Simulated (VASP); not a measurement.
# Si2Sb5Se (I4/mmm) in VASP: notebook

Si2Sb5Se is run at these levels: PBE; tasks: single point.

Program: VASP 6.6.1. These are calculated values, not measurements. Logs are shortened: lines on timing, memory, paths and dates and some standing lists are left out, and cuts for length are marked.

## 1. The cell of the first run

It takes space group I4/mmm (No. 139, tetragonal). Conventional cell: a = 8.271 Å, b = 8.271 Å, c = 6.126 Å, α = 90.00°, β = 90.00°, γ = 90.00°. Si (site symmetry -4m2) has 2 Si at 3.06 Å and 8 Sb at 3.30 Å within 4.0 Å. Within 3.8 Å of Sb (site symmetry m2m) lie 1 Se at 2.90 Å and 3 Sb at 2.95 to 3.06 Å and 4 Si at 3.30 Å. Sb (site symmetry 4/mmm) has 4 Sb at 2.95 Å and 2 Se at 3.06 Å within 3.9 Å. Se (site symmetry 4/mmm) has 6 Sb at 2.90 to 3.06 Å within 3.8 Å.

The cell was generated, and may not be a known phase.

## 2. Single point, PBE

INCAR reads:

```
SYSTEM = Si2Sb5Se
PREC = Accurate
ENCUT = 500
EDIFF = 1E-6
ISMEAR = 0
SIGMA = 0.2
LREAL = .FALSE.
LASPH = .TRUE.
NELM = 120
ALGO = Normal
ISIF = 2
LWAVE = .FALSE.
LCHARG = .FALSE.
GGA = PE
NBANDS = 30
GGA_COMPAT = .FALSE.
```

KPOINTS reads:

```
regular mesh
0
G
  3 3 3
  0 0 0
```

POSCAR reads:

```
Si2Sb5Se
1.0
   -4.1353306691      4.1353306691      3.0628018553
    4.1353306691     -4.1353306691      3.0628018553
    4.1353306691      4.1353306691     -3.0628018553
Si Sb Se
2 5 1
Direct
    0.7500000000      0.2500000000      0.5000000000
    0.2500000000      0.7500000000      0.5000000000
    0.2524600842      0.2524600842      0.5049201684
    0.7475399158      0.7475399158      0.4950798316
    0.2524600842      0.7475399158      0.0000000000
    0.7475399158      0.2524600842      0.0000000000
    0.0000000000      0.0000000000      0.0000000000
    0.5000000000      0.5000000000      0.0000000000
```

Potentials or basis: VASP PAW PBE potentials, release 64 (Si, Sb, Se).

Started as:

```
cat potpaw_PBE.64/Si/POTCAR potpaw_PBE.64/Sb/POTCAR potpaw_PBE.64/Se/POTCAR > POTCAR
mpirun -np 1 vasp_std > vasp.out
```

OUTCAR:

```text
SYSTEM = Si2Sb5Se
   PREC = Accurate
   ENCUT = 500
   EDIFF = 1E-6
   ISMEAR = 0
   LREAL = .FALSE.
   LASPH = .TRUE.
   NELM = 120
   ISIF = 2
   GGA = PE

 ion  position               nearest neighbor table
   1  0.750  0.250  0.500-   2 3.06   2 3.06   4 3.30   3 3.30   6 3.30   6 3.30   5 3.30   5 3.30
                             3 3.30   4 3.30
   2  0.250  0.750  0.500-   1 3.06   1 3.06   4 3.30   3 3.30   5 3.30   5 3.30   6 3.30   6 3.30
                             3 3.30   4 3.30
   3  0.252  0.252  0.505-   8 2.90   7 2.95   4 3.06   4 3.06   1 3.30   2 3.30   1 3.30   2 3.30

   4  0.748  0.748  0.495-   8 2.90   7 2.95   3 3.06   3 3.06   1 3.30   2 3.30   1 3.30   2 3.30

   5  0.252  0.748  0.000-   8 2.90   7 2.95   6 3.06   6 3.06   2 3.30   2 3.30   1 3.30   1 3.30

   6  0.748  0.252  0.000-   8 2.90   7 2.95   5 3.06   5 3.06   1 3.30   1 3.30   2 3.30   2 3.30

   7  0.000  0.000  0.000-   3 2.95   4 2.95   6 2.95   5 2.95   8 3.06   8 3.06
   8  0.500  0.500  0.000-   5 2.90   6 2.90   3 2.90   4 2.90   7 3.06   7 3.06

  LATTYP: Found a body centered tetragonal cell.
 ALAT       =     8.2706613382
 C/A-ratio  =     0.7406425508

  Lattice vectors:

 A1 = (  -4.1353306691,   4.1353306691,   3.0628018553)
 A2 = (   4.1353306691,  -4.1353306691,   3.0628018553)
 A3 = (   4.1353306691,   4.1353306691,  -3.0628018553)

Analysis of symmetry for initial positions (statically):
=====================================================================
 Subroutine PRICEL returns:
 Original cell was already a primitive cell.

 Routine SETGRP: Setting up the symmetry group for a
 body centered tetragonal supercell.

 Subroutine GETGRP returns: Found 16 space group operations
 (whereof 16 operations were pure point group operations)
 out of a pool of 16 trial point group operations.

The static configuration has the point symmetry D_4h.

Analysis of symmetry for dynamics (positions and initial velocities):
=====================================================================
 Subroutine PRICEL returns:
 Original cell was already a primitive cell.

 Routine SETGRP: Setting up the symmetry group for a
 body centered tetragonal supercell.

 Subroutine GETGRP returns: Found 16 space group operations
 (whereof 16 operations were pure point group operations)
 out of a pool of 16 trial point group operations.

The dynamic configuration has the point symmetry D_4h.

 Subroutine INISYM returns: Found 16 space group operations
 (whereof 16 operations are pure point group operations),
 and found     1 'primitive' translations

----------------------------------------------------------------------------------------

                                     Primitive cell

  volume of cell :     209.5074

  direct lattice vectors                    reciprocal lattice vectors
    -4.135330669  4.135330669  3.062801855     0.000000000  0.120909315  0.163249215
     4.135330669 -4.135330669  3.062801855     0.120909315  0.000000000  0.163249215
     4.135330669  4.135330669 -3.062801855     0.120909315  0.120909315  0.000000000

  length of vectors
     6.601717556  6.601717556  6.601717556     0.203148637  0.203148637  0.170991594

  position of ions in fractional coordinates (direct lattice)
     0.750000000  0.250000000  0.500000000
     0.250000000  0.750000000  0.500000000
     0.252460084  0.252460084  0.504920168
     0.747539916  0.747539916  0.495079832
     0.252460084  0.747539916  0.000000000
     0.747539916  0.252460084  0.000000000
     0.000000000  0.000000000  0.000000000
     0.500000000  0.500000000  0.000000000

  ion indices of the primitive-cell ions
   primitive index   ion index
                 1           1
                 2           2
                 3           3
                 4           4
                 5           5
                 6           6
                 7           7
                 8           8

----------------------------------------------------------------------------------------

 KPOINTS: regular mesh

Automatic generation of k-mesh.
 Grid dimensions read from file:
 generate k-points for:    3    3    3

 Generating k-lattice:

  Cartesian coordinates                     Fractional coordinates (reciprocal lattice)
     0.000000000  0.040303105  0.054416405     0.333333333  0.000000000  0.000000000
     0.040303105  0.000000000  0.054416405     0.000000000  0.333333333  0.000000000
     0.040303105  0.040303105  0.000000000     0.000000000  0.000000000  0.333333333

  Length of vectors
     0.067716212  0.067716212  0.056997198

  Shift w.r.t. Gamma in fractional coordinates (k-lattice)
     0.000000000  0.000000000  0.000000000

 Subroutine IBZKPT returns following result:
 ===========================================

 Found      6 irreducible k-points:

 Following reciprocal coordinates:
            Coordinates               Weight
  0.000000  0.000000  0.000000      1.000000
  0.333333 -0.000000  0.000000      8.000000
  0.333333  0.333333  0.000000      8.000000
 -0.333333  0.333333  0.000000      4.000000
 -0.333333  0.333333  0.333333      4.000000
 -0.333333 -0.333333  0.333333      2.000000
   k-points           NKPTS =      6   k-points in BZ     NKDIM =      6   number of bands    NBANDS=     30
   number of dos      NEDOS =    301   number of ions     NIONS =      8
   total plane-waves  NPLWV = 110592
   dimension x,y,z NGX =    48 NGY =   48 NGZ =   48
   dimension x,y,z NGXF=    96 NGYF=   96 NGZF=   96
   ions per type =               2   5   1
   NGX,Y,Z   is equivalent  to a cutoff of  12.09, 12.09, 12.09 a.u.
   NGXF,Y,Z  is equivalent  to a cutoff of  24.17, 24.17, 24.17 a.u.
 SYSTEM =  Si2Sb5Se
   PREC   = accura    normal or accurate (medium, high low for compatibility)
   ISTART =      0    job   : 0-new  1-cont  2-samecut
   ICHARG =      2    charge: 1-file 2-atom 10-const
   ISPIN  =      1    spin polarized calculation?
   LNONCOLLINEAR =      F non collinear calculations
   LSORBIT =      F    spin-orbit coupling
   LASPH  =      T    aspherical Exc in radial PAW
   ENCUT  =  500.0 eV  36.75 Ry    6.06 a.u.  12.04 12.04 12.04*2*pi/ulx,y,z
   NELM   =    120;   NELMIN=  2; NELMDL= -5     # of ELM steps
   EDIFF  = 0.1E-05   stopping-criterion for ELM
   LREAL  =      F    real-space projection
   EDIFFG = 0.1E-04   stopping-criterion for IOM
   NSW    =      0    number of steps for IOM
   IBRION =     -1    ionic relax: 0-MD 1-quasi-New 2-CG
   NFREE  =      0    steps in history (QN), initial steepest desc. (CG)
   ISIF   =      2    stress and relaxation
   ISYM   =      2    0-nonsym 1-usesym 2-fastsym
   POTIM  = 0.5000    time-step for ionic-motion
   TEBEG  =    0.0;   TEEND  =   0.0 temperature during run
   PSTRESS=    0.0 pullay stress
   NELECT =      39.0000    total number of electrons
   NUPDOWN=      -1.0000    fix difference up-down
   EMIN   =  10.00;   EMAX   =-10.00  energy-range for DOS
   EFERMI =   0.00;   METHOD = LEGACY
   ISMEAR =     0;   SIGMA  =   0.20  broadening in eV -4-tet -1-fermi 0-gaus
   EFERMI_NEDOS =   21; number of points for ismear=-14 and -15
   IALGO  =     38    algorithm
   IMIX   =      4    mixing-type and parameters
     AMIX     =   0.40;   BMIX     =  1.00
     AMIX_MAG =   1.60;   BMIX_MAG =  1.00
  volume/ion in A,a.u.               =      26.19       176.73
  Fermi-wavevector in a.u.,A,eV,Ry     =   0.934752  1.766426 11.888254  0.873762
  Thomas-Fermi vector in A             =   2.061589
   LORBIT       =      0    0 simple, 1 ext, 2 COOP (PROOUT), +10 PAW based schemes
   GGA     = PE    functional components
   LHFCALC =     F    Hartree Fock is set to
   AEXX    =    0.0000 exact exchange contribution
   IVDW    =     0    specifies the selected vdW correction
   LEPSILON=     F    determine dielectric tensor
   LRPA    =     F    only Hartree local field effects (RPA)
 non-spin polarized calculation
 Gauss-broadening in eV      SIGMA  =   0.20
  energy-cutoff  :      500.00
  volume of cell :      209.51
 maximum number of plane-waves:      5349
   NGX = 25   NGY = 25   NGZ = 25

 number of electron      38.9999999 magnetization

 Free energy of the ion-electron system (eV)
  ---------------------------------------------------
  ext. energy  EPLUGINS =         0.00000000
  ---------------------------------------------------
  free energy    TOTEN  =       -31.80678958 eV

  energy without entropy =      -31.67882099  energy(sigma->0) =      -31.74280528

 E-fermi :   7.0864     XC(G=0):  -9.7947

 val. band max:        6.9088562096   @ k =  -0.3333   0.3333   0.0000
 cond. band min:       7.1116913596   @ k =   0.0000   0.0000   0.0000
 fundamental gap:      0.2028351501
 Fermi energy:         7.0863535481

 k-point     1 :       0.0000    0.0000    0.0000
  band No.  band energies     occupation
      1      -7.0506      2.00000
      2      -4.2630      2.00000
      3      -3.0624      2.00000
      4      -1.8127      2.00000
      5      -1.1688      2.00000
      6      -1.1688      2.00000
[... 22 lines left out ...]
     29      11.1445      0.00000
     30      12.5706      0.00000

 k-point     2 :       0.3333   -0.0000    0.0000
  band No.  band energies     occupation
      1      -6.8319      2.00000
      2      -4.2922      2.00000
      3      -2.9046      2.00000
      4      -2.6469      2.00000
      5      -2.1135      2.00000
      6      -1.7036      2.00000
[... 22 lines left out ...]
     29      10.2157      0.00000
     30      10.6155      0.00000

 k-point     3 :       0.3333    0.3333    0.0000
  band No.  band energies     occupation
      1      -6.7560      2.00000
      2      -4.0682      2.00000
      3      -3.7660      2.00000
      4      -2.6363      2.00000
      5      -2.1665      2.00000
      6      -0.8707      2.00000
[... 22 lines left out ...]
     29      10.0930      0.00000
     30      10.9006      0.00000

 k-point     4 :      -0.3333    0.3333    0.0000
  band No.  band energies     occupation
      1      -6.9183      2.00000
      2      -4.2863      2.00000
      3      -3.6150      2.00000
      4      -2.1543      2.00000
      5      -1.2844      2.00000
      6      -0.4668      2.00000
[... 22 lines left out ...]
     29      11.1484      0.00000
     30      11.4097      0.00000

 k-point     5 :      -0.3333    0.3333    0.3333
  band No.  band energies     occupation
      1      -6.8056      2.00000
      2      -4.1610      2.00000
      3      -3.7414      2.00000
      4      -2.9390      2.00000
      5      -1.3939      2.00000
      6      -0.5397      2.00000
[... 22 lines left out ...]
     29      11.1590      0.00000
     30      11.4140      0.00000

 k-point     6 :      -0.3333   -0.3333    0.3333
  band No.  band energies     occupation
      1      -6.7084      2.00000
      2      -3.9396      2.00000
      3      -3.4844      2.00000
      4      -3.4844      2.00000
      5      -1.5345      2.00000
      6      -1.4054      2.00000
[... 22 lines left out ...]
     29       9.0673      0.00000
     30       9.0714      0.00000

------------------------ aborting loop because EDIFF is reached ----------------------------------------

  FORCE on cell =-STRESS in cart. coord.  units (eV):
  Direction    XX          YY          ZZ          XY          YZ          ZX
  --------------------------------------------------------------------------------------
  -------------------------------------------------------------------------------------
  Total       -0.5989318     -0.5989318      0.4358200      0.0000000     -0.0000000      0.0000000
  in kB       -4.5802433     -4.5802433      3.3328699      0.0000000     -0.0000000      0.0000000
  external PRESSURE =      -1.9425389 kB  Pullay stress =       0.0000000 kB

 VOLUME and BASIS-vectors are now :
 -----------------------------------------------------------------------------
  energy-cutoff  :      500.00
  volume of cell :      209.51
      direct lattice vectors                 reciprocal lattice vectors
    -4.135330669  4.135330669  3.062801855     0.000000000  0.120909315  0.163249215
     4.135330669 -4.135330669  3.062801855     0.120909315  0.000000000  0.163249215
     4.135330669  4.135330669 -3.062801855     0.120909315  0.120909315  0.000000000

 POSITION                                       TOTAL-FORCE (eV/Angst)
 -----------------------------------------------------------------------------------
      0.00000      4.13533      1.53140         0.000000     -0.000000     -0.000000
      4.13533      0.00000      1.53140        -0.000000     -0.000000     -0.000000
      2.08801      2.08801      0.00000         0.008108      0.008108     -0.000000
      2.04732      2.04732      3.06280        -0.008108     -0.008108      0.000000
      2.04732     -2.04732      3.06280        -0.008108      0.008108     -0.000000
     -2.04732      2.04732      3.06280         0.008108     -0.008108     -0.000000
      0.00000      0.00000      0.00000         0.000000     -0.000000     -0.000000
      0.00000      0.00000      3.06280        -0.000000     -0.000000     -0.000000
 -----------------------------------------------------------------------------------
    total drift:                                0.000000     -0.000000      0.000000

  FREE ENERGIE OF THE ION-ELECTRON SYSTEM (eV)
  ---------------------------------------------------
  free  energy   TOTEN  =       -31.8067895788 eV

  energy  without entropy=      -31.6788209883  energy(sigma->0) =      -31.74280528
```

It took 84 s on 1 thread of Intel Xeon 8481C, shared host; peak memory 0.32 GiB.

What came out:

| Property | Result |
| --- | --- |
| Free energy | -31.8068 eV |
| Pressure | -0.2 GPa |
| Largest force | 0.011 eV/Å |
| Band gap on the k mesh | zero (an odd number of electrons rules out a gap without spin polarisation) |

Forces in eV/Å, atoms in the order of the input:
```
Si   0.000  0.000  0.000
Si   0.000  0.000  0.000
Sb   0.008  0.008  0.000
Sb  -0.008 -0.008  0.000
Sb  -0.008  0.008  0.000
Sb   0.008 -0.008  0.000
Sb   0.000  0.000  0.000
Se   0.000  0.000  0.000
```

Caveat: the k points lie up to 0.43 Å⁻¹ apart, too coarse for converged energies and pressures of a metal; spin-orbit coupling is left out, which moves the levels of the heavy elements; an odd number of electrons without spin polarisation forces a metal; a magnetic or distorted state may lie lower.

## 3. Single point, PBE

INCAR reads:

```
PREC = Accurate
ENCUT = 500
EDIFF = 1E-6
ISMEAR = 0
SIGMA = 0.2
LREAL = False
LASPH = True
NELM = 120
ALGO = Normal
ISIF = 2
LWAVE = False
LCHARG = False
GGA = PE
NBANDS = 30
GGA_COMPAT = False
```

KPOINTS reads:

```
regular mesh
0
Gamma
  4 4 4
```

POSCAR reads:

```
Si2Sb5Se
1.0
    5.9626575547      0.0000000000      0.0000000000
    0.0000000000      5.9626575547      0.0000000000
   -2.9813287774     -2.9813287774      5.8946967928
Si Sb Se
2 5 1
Direct
    0.0000000000      0.5000000000      0.0000000000
    0.5000000000      0.0000000000      0.0000000000
    0.2500000000      0.7500000000      0.5000000000
    0.7500000000      0.2500000000      0.5000000000
    0.7461047587      0.7461047587      0.4922095175
    0.2538952413      0.2538952413      0.5077904825
    0.0000000000      0.0000000000      1.0000000000
    0.5000000000      0.5000000000      0.0000000000
```

Potentials or basis: VASP PAW PBE potentials, release 64 (Si, Sb, Se).

Started as:

```
cat potpaw_PBE.64/Si/POTCAR potpaw_PBE.64/Sb/POTCAR potpaw_PBE.64/Se/POTCAR > POTCAR
mpirun -np 1 vasp_std > vasp.out
```

Wall time 74 s (1 thread of Intel Xeon (Emerald Rapids), shared host); peak memory 0.38 GiB.

The run converged. Its results:

```yaml
Free_energy: -33.2952 eV
Pressure: 0.1 GPa
Largest_force: 0.130 eV/Å
Band_gap_on_the_k_mesh: zero (an odd number of electrons rules out a gap without spin polarisation)
```

Forces on the atoms (eV/Å):
```
Si   0.000  0.000  0.000
Si   0.000  0.000  0.000
Sb   0.000  0.000  0.000
Sb   0.000  0.000  0.000
Sb   0.000  0.000 -0.130
Sb   0.000  0.000  0.130
Sb   0.000  0.000  0.000
Se   0.000  0.000  0.000
```

Stress tensor (GPa, compression positive):
```
-0.05  0.00  0.00
 0.00 -0.05  0.00
 0.00  0.00  0.47
```

Levels at points of the mesh, in eV from the Fermi level:
```
           k point  band 18  band 19  band 20  band 21  band 22  band 23
(0.00, 0.00, 0.00)    -1.50    -0.11     0.33     0.86     1.23     2.22
(0.50, 0.00, 0.00)    -1.15    -0.52     0.18     0.81     0.84     2.05
(0.50, 0.50, 0.00)    -0.49    -0.47    -0.18    -0.07     0.38     0.40
(0.00, 0.00, 0.50)    -2.48    -1.84    -1.75     2.27     2.27     2.56
```

Caveat: spin-orbit coupling is left out, which moves the levels of the heavy elements; an odd number of electrons without spin polarisation forces a metal; a magnetic or distorted state may lie lower.

The gap in the log of VASP goes by the Fermi energy; the results here count the filled bands.